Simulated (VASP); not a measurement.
# Hf2ZrC3 (P-3m1) in VASP: single point with PBE

Aim: the single point of Hf2ZrC3 with PBE.

Program: VASP 6.6.1. These are calculated values, not measurements. Logs are shortened: lines on timing, memory, paths and dates and some standing lists are left out, and cuts for length are marked.

### Step 1. The cell of the first run

It takes space group P-3m1 (No. 164, trigonal). Conventional cell: a = 3.305 Å, b = 3.305 Å, c = 8.077 Å, α = 90.00°, β = 90.00°, γ = 120.00°. Within 3.1 Å of Zr (site symmetry -3m) lie 6 C at 2.35 Å. Within 3.1 Å of Hf (site symmetry 3m) lie 6 C at 2.33 Å. Within 3.1 Å of C (site symmetry 3m) lie 3 Hf at 2.33 Å and 3 Zr at 2.35 Å. Within 3.1 Å of C (site symmetry -3m) lie 6 Hf at 2.33 Å.

### Step 2. Single point, PBE

The input, INCAR:

```
SYSTEM = Hf2ZrC3
ALGO     = Normal         ! electronic algorithm
EDIFF    = 1E-6           ! SCF threshold, eV
ENCUT    = 600            ! plane-wave cutoff, eV
GGA      = PE             ! functional
GGA_COMPAT= .FALSE.      
ISIF     = 2              ! what is computed and relaxed
ISMEAR   = 0              ! smearing method
LASPH    = .TRUE.         ! aspherical terms in the spheres
LCHARG   = .FALSE.        ! write CHGCAR
LREAL    = .FALSE.        ! projectors in reciprocal space
LWAVE    = .FALSE.        ! write WAVECAR
NBANDS   = 31             ! bands
NELM     = 120            ! most SCF steps
PREC     = Accurate       ! precision mode
SIGMA    = 0.1            ! smearing width, eV
```

The input, KPOINTS:

```
k-points
0
G
  6 6 2
  0 0 0
```

The input, POSCAR:

```
Hf2ZrC3
1.0
    3.3049820648      0.0000000000      0.0000000000
   -1.6524910324      2.8621984271      0.0000000000
    0.0000000000      0.0000000000      8.0765206756
Zr Hf C
1 2 3
Direct
    0.0000000000      0.0000000000      0.0000000000
    0.6666666667      0.3333333333      0.6656380600
    0.3333333333      0.6666666667      0.3343619400
    0.3333333333      0.6666666667      0.8305013421
    0.6666666667      0.3333333333      0.1694986579
    0.0000000000      0.0000000000      0.5000000000
```

Potentials or basis: VASP PAW PBE potentials, release 64 (Zr_sv, Hf_pv, C).

Launch:

```console
$ cat potpaw_PBE.64/Zr_sv/POTCAR potpaw_PBE.64/Hf_pv/POTCAR potpaw_PBE.64/C/POTCAR > POTCAR
$ mpirun -np 1 vasp_std > vasp.out
```

OUTCAR:

```text
SYSTEM = Hf2ZrC3
   EDIFF = 1E-6
   ENCUT = 600
   GGA = PE
   ISIF = 2
   ISMEAR = 0
   LASPH = .TRUE.
   LREAL = .FALSE.
   NELM = 120
   PREC = Accurate

 ion  position               nearest neighbor table
   1  0.000  0.000  0.000-   4 2.35   5 2.35   4 2.35   5 2.35   5 2.35   4 2.35   2 3.31   3 3.31
                             3 3.31   2 3.31   3 3.31   2 3.31
   2  0.667  0.333  0.666-   4 2.33   4 2.33   4 2.33   6 2.33   6 2.33   6 2.33   3 3.29   3 3.29
                             3 3.29   1 3.31   1 3.31   1 3.31
   3  0.333  0.667  0.334-   5 2.33   5 2.33   5 2.33   6 2.33   6 2.33   6 2.33   2 3.29   2 3.29
                             2 3.29   1 3.31   1 3.31   1 3.31
   4  0.333  0.667  0.831-   2 2.33   2 2.33   2 2.33   1 2.35   1 2.35   1 2.35
   5  0.667  0.333  0.169-   3 2.33   3 2.33   3 2.33   1 2.35   1 2.35   1 2.35
   6  0.000  0.000  0.500-   2 2.33   3 2.33   3 2.33   2 2.33   2 2.33   3 2.33

  LATTYP: Found a hexagonal cell.
 ALAT       =     3.3049820648
 C/A-ratio  =     2.4437411512

  Lattice vectors:

 A1 = (   3.3049820648,   0.0000000000,   0.0000000000)
 A2 = (  -1.6524910324,   2.8621984271,   0.0000000000)
 A3 = (   0.0000000000,   0.0000000000,   8.0765206756)

Analysis of symmetry for initial positions (statically):
=====================================================================
 Subroutine PRICEL returns:
 Original cell was already a primitive cell.

 Routine SETGRP: Setting up the symmetry group for a
 hexagonal supercell.

 Subroutine GETGRP returns: Found 12 space group operations
 (whereof 12 operations were pure point group operations)
 out of a pool of 24 trial point group operations.

The static configuration has the point symmetry D_3d.

Analysis of symmetry for dynamics (positions and initial velocities):
=====================================================================
 Subroutine PRICEL returns:
 Original cell was already a primitive cell.

 Routine SETGRP: Setting up the symmetry group for a
 hexagonal supercell.

 Subroutine GETGRP returns: Found 12 space group operations
 (whereof 12 operations were pure point group operations)
 out of a pool of 24 trial point group operations.

The dynamic configuration has the point symmetry D_3d.

 Subroutine INISYM returns: Found 12 space group operations
 (whereof 12 operations are pure point group operations),
 and found     1 'primitive' translations

----------------------------------------------------------------------------------------

                                     Primitive cell

  volume of cell :      76.4000

  direct lattice vectors                    reciprocal lattice vectors
     3.304982065  0.000000000  0.000000000     0.302573503  0.174690893  0.000000000
    -1.652491032  2.862198427  0.000000000     0.000000000  0.349381787  0.000000000
     0.000000000  0.000000000  8.076520676     0.000000000  0.000000000  0.123815692

  length of vectors
     3.304982065  3.304982065  8.076520676     0.349381787  0.349381787  0.123815692

  position of ions in fractional coordinates (direct lattice)
     0.000000000  0.000000000  0.000000000
     0.666666667  0.333333333  0.665638060
     0.333333333  0.666666667  0.334361940
     0.333333333  0.666666667  0.830501342
     0.666666667  0.333333333  0.169498658
     0.000000000  0.000000000  0.500000000

  ion indices of the primitive-cell ions
   primitive index   ion index
                 1           1
                 2           2
                 3           3
                 4           4
                 5           5
                 6           6

----------------------------------------------------------------------------------------

 KPOINTS: k-points

Automatic generation of k-mesh.
 Grid dimensions read from file:
 generate k-points for:    6    6    2

 Generating k-lattice:

  Cartesian coordinates                     Fractional coordinates (reciprocal lattice)
     0.050428917  0.029115149  0.000000000     0.166666667  0.000000000  0.000000000
     0.000000000  0.058230298  0.000000000     0.000000000  0.166666667  0.000000000
     0.000000000  0.000000000  0.061907846     0.000000000  0.000000000  0.500000000

  Length of vectors
     0.058230298  0.058230298  0.061907846

  Shift w.r.t. Gamma in fractional coordinates (k-lattice)
     0.000000000  0.000000000  0.000000000

 Subroutine IBZKPT returns following result:
 ===========================================

 Found     14 irreducible k-points:

 Following reciprocal coordinates:
            Coordinates               Weight
  0.000000  0.000000  0.000000      1.000000
  0.166667  0.000000  0.000000      6.000000
  0.333333  0.000000  0.000000      6.000000
  0.500000 -0.000000  0.000000      3.000000
  0.166667  0.166667  0.000000      6.000000
  0.333333  0.166667  0.000000     12.000000
  0.333333  0.333333  0.000000      2.000000
  0.000000  0.000000  0.500000      1.000000
  0.166667  0.000000  0.500000      6.000000
  0.333333  0.000000  0.500000      6.000000
  0.500000 -0.000000  0.500000      3.000000
  0.166667  0.166667  0.500000      6.000000
  0.333333  0.166667  0.500000     12.000000
  0.333333  0.333333  0.500000      2.000000
   k-points           NKPTS =     14   k-points in BZ     NKDIM =     14   number of bands    NBANDS=     31
   number of dos      NEDOS =    301   number of ions     NIONS =      6
   total plane-waves  NPLWV =  54880
   dimension x,y,z NGX =    28 NGY =   28 NGZ =   70
   dimension x,y,z NGXF=    56 NGYF=   56 NGZF=  140
   ions per type =               1   2   3
   NGX,Y,Z   is equivalent  to a cutoff of  14.08, 14.08, 14.41 a.u.
   NGXF,Y,Z  is equivalent  to a cutoff of  28.17, 28.17, 28.82 a.u.
 SYSTEM =  Hf2ZrC3
   PREC   = accura    normal or accurate (medium, high low for compatibility)
   ISTART =      0    job   : 0-new  1-cont  2-samecut
   ICHARG =      2    charge: 1-file 2-atom 10-const
   ISPIN  =      1    spin polarized calculation?
   LNONCOLLINEAR =      F non collinear calculations
   LSORBIT =      F    spin-orbit coupling
   LASPH  =      T    aspherical Exc in radial PAW
   ENCUT  =  600.0 eV  44.10 Ry    6.64 a.u.   6.60  6.60 16.13*2*pi/ulx,y,z
   NELM   =    120;   NELMIN=  2; NELMDL= -5     # of ELM steps
   EDIFF  = 0.1E-05   stopping-criterion for ELM
   LREAL  =      F    real-space projection
   EDIFFG = 0.1E-04   stopping-criterion for IOM
   NSW    =      0    number of steps for IOM
   IBRION =     -1    ionic relax: 0-MD 1-quasi-New 2-CG
   NFREE  =      0    steps in history (QN), initial steepest desc. (CG)
   ISIF   =      2    stress and relaxation
   ISYM   =      2    0-nonsym 1-usesym 2-fastsym
   POTIM  = 0.5000    time-step for ionic-motion
   TEBEG  =    0.0;   TEEND  =   0.0 temperature during run
   PSTRESS=    0.0 pullay stress
   NELECT =      44.0000    total number of electrons
   NUPDOWN=      -1.0000    fix difference up-down
   EMIN   =  10.00;   EMAX   =-10.00  energy-range for DOS
   EFERMI =   0.00;   METHOD = LEGACY
   ISMEAR =     0;   SIGMA  =   0.10  broadening in eV -4-tet -1-fermi 0-gaus
   EFERMI_NEDOS =   21; number of points for ismear=-14 and -15
   IALGO  =     38    algorithm
   IMIX   =      4    mixing-type and parameters
     AMIX     =   0.40;   BMIX     =  1.00
     AMIX_MAG =   1.60;   BMIX_MAG =  1.00
  volume/ion in A,a.u.               =      12.73        85.93
  Fermi-wavevector in a.u.,A,eV,Ry     =   1.362055  2.573911 25.241447  1.855194
  Thomas-Fermi vector in A             =   2.488578
   LORBIT       =      0    0 simple, 1 ext, 2 COOP (PROOUT), +10 PAW based schemes
   GGA     = PE    functional components
   LHFCALC =     F    Hartree Fock is set to
   AEXX    =    0.0000 exact exchange contribution
   IVDW    =     0    specifies the selected vdW correction
   LEPSILON=     F    determine dielectric tensor
   LRPA    =     F    only Hartree local field effects (RPA)
 non-spin polarized calculation
 Gauss-broadening in eV      SIGMA  =   0.10
  energy-cutoff  :      600.00
  volume of cell :       76.40
 maximum number of plane-waves:      2600
 NGX is ok and might be reduce to    28

 number of electron      44.0000001 magnetization

 Free energy of the ion-electron system (eV)
  ---------------------------------------------------
  ext. energy  EPLUGINS =         0.00000000
  ---------------------------------------------------
  free energy    TOTEN  =       -61.53471182 eV

  energy without entropy =      -61.52575330  energy(sigma->0) =      -61.53023256

 E-fermi :   7.1092     XC(G=0): -12.2231

 val. band max:        7.0878511596   @ k =   0.3333   0.0000   0.5000
 cond. band min:       7.1233183899   @ k =   0.5000  -0.0000   0.0000
 fundamental gap:      0.0354672302
 Fermi energy:         7.1092300632

 k-point     1 :       0.0000    0.0000    0.0000
  band No.  band energies     occupation
      1     -40.9079      2.00000
      2     -22.8915      2.00000
      3     -22.5734      2.00000
      4     -22.4466      2.00000
      5     -22.4466      2.00000
      6     -22.4114      2.00000
[... 23 lines left out ...]
     30      10.7878      0.00000
     31      10.8582      0.00000

 k-point     2 :       0.1667    0.0000    0.0000
  band No.  band energies     occupation
      1     -40.8899      2.00000
      2     -22.8571      2.00000
      3     -22.6229      2.00000
      4     -22.5344      2.00000
      5     -22.5122      2.00000
      6     -22.4829      2.00000
[... 23 lines left out ...]
     30      12.2131      0.00000
     31      12.4828      0.00000

 k-point     3 :       0.3333    0.0000    0.0000
  band No.  band energies     occupation
      1     -40.8538      2.00000
      2     -22.8646      2.00000
      3     -22.8237      2.00000
      4     -22.6892      2.00000
      5     -22.5498      2.00000
      6     -22.5374      2.00000
[... 23 lines left out ...]
     30      12.5437      0.00000
     31      13.4526      0.00000

 k-point     4 :       0.5000   -0.0000    0.0000
  band No.  band energies     occupation
      1     -40.8356      2.00000
      2     -22.9725      2.00000
      3     -22.9131      2.00000
      4     -22.6616      2.00000
      5     -22.5818      2.00000
      6     -22.5530      2.00000
[... 23 lines left out ...]
     30      12.9271      0.00000
     31      13.6486      0.00000

 k-point     5 :       0.1667    0.1667    0.0000
  band No.  band energies     occupation
      1     -40.8629      2.00000
      2     -22.8255      2.00000
      3     -22.7504      2.00000
      4     -22.6774      2.00000
      5     -22.5374      2.00000
      6     -22.5359      2.00000
[... 23 lines left out ...]
     30      12.6011      0.00000
     31      12.7733      0.00000
[... 202 lines left out ...]
     30      13.3876      0.00000
     31      13.4722      0.00000

 k-point    12 :       0.1667    0.1667    0.5000
  band No.  band energies     occupation
      1     -40.8629      2.00000
      2     -22.8260      2.00000
      3     -22.7453      2.00000
      4     -22.6846      2.00000
      5     -22.5370      2.00000
      6     -22.5360      2.00000
[... 23 lines left out ...]
     30      12.1259      0.00000
     31      13.1412      0.00000

 k-point    13 :       0.3333    0.1667    0.5000
  band No.  band energies     occupation
      1     -40.8356      2.00000
      2     -22.9108      2.00000
      3     -22.8585      2.00000
      4     -22.6797      2.00000
      5     -22.6348      2.00000
      6     -22.5692      2.00000
[... 23 lines left out ...]
     30      13.1500      0.00000
     31      13.4026      0.00000

 k-point    14 :       0.3333    0.3333    0.5000
  band No.  band energies     occupation
      1     -40.8265      2.00000
      2     -22.8293      2.00000
      3     -22.8148      2.00000
      4     -22.8148      2.00000
      5     -22.7068      2.00000
      6     -22.5752      2.00000
[... 23 lines left out ...]
     30      13.2390      0.00000
     31      13.3356      0.00000

------------------------ aborting loop because EDIFF is reached ----------------------------------------

  FORCE on cell =-STRESS in cart. coord.  units (eV):
  Direction    XX          YY          ZZ          XY          YZ          ZX
  --------------------------------------------------------------------------------------
  -------------------------------------------------------------------------------------
  Total       -0.2585488     -0.2585488     -0.2203136     -0.0000000      0.0000000      0.0000000
  in kB       -5.4220047     -5.4220047     -4.6201787     -0.0000000      0.0000000      0.0000000
  external PRESSURE =      -5.1547294 kB  Pullay stress =       0.0000000 kB

 VOLUME and BASIS-vectors are now :
 -----------------------------------------------------------------------------
  energy-cutoff  :      600.00
  volume of cell :       76.40
      direct lattice vectors                 reciprocal lattice vectors
     3.304982065  0.000000000  0.000000000     0.302573503  0.174690893  0.000000000
    -1.652491032  2.862198427  0.000000000     0.000000000  0.349381787  0.000000000
     0.000000000  0.000000000  8.076520676     0.000000000  0.000000000  0.123815692

 POSITION                                       TOTAL-FORCE (eV/Angst)
 -----------------------------------------------------------------------------------
      0.00000      0.00000      0.00000        -0.000000      0.000000      0.000000
      1.65249      0.95407      5.37604         0.000000     -0.000000     -0.013502
     -0.00000      1.90813      2.70048        -0.000000      0.000000      0.013502
     -0.00000      1.90813      6.70756        -0.000000      0.000000     -0.028207
      1.65249      0.95407      1.36896         0.000000     -0.000000      0.028207
      0.00000      0.00000      4.03826        -0.000000      0.000000      0.000000
 -----------------------------------------------------------------------------------
    total drift:                               -0.000000      0.000000      0.000000

  FREE ENERGIE OF THE ION-ELECTRON SYSTEM (eV)
  ---------------------------------------------------
  free  energy   TOTEN  =       -61.5347118193 eV

  energy  without entropy=      -61.5257532986  energy(sigma->0) =      -61.53023256
```

It took 43 s on 1 thread of Intel Xeon 8481C, shared host; peak memory 0.24 GiB.

Results:

| Quantity | Value |
| --- | --- |
| Free energy | -61.5347 eV |
| Pressure | -0.5 GPa |
| Largest force | 0.028 eV/Å |
| Band gap on the k mesh | zero (bands 22 and 23 overlap by 1.07 eV) |

Forces on the atoms (eV/Å):
```
Zr   0.000  0.000  0.000
Hf   0.000  0.000 -0.014
Hf   0.000  0.000  0.014
C    0.000  0.000 -0.028
C    0.000  0.000  0.028
C    0.000  0.000  0.000
```

Caveat: the k points lie up to 0.39 Å⁻¹ apart, too coarse for converged energies and pressures of a metal; spin-orbit coupling is left out, which moves the levels of the heavy elements.

The gap in the log of VASP goes by the Fermi energy; the results here count the filled bands.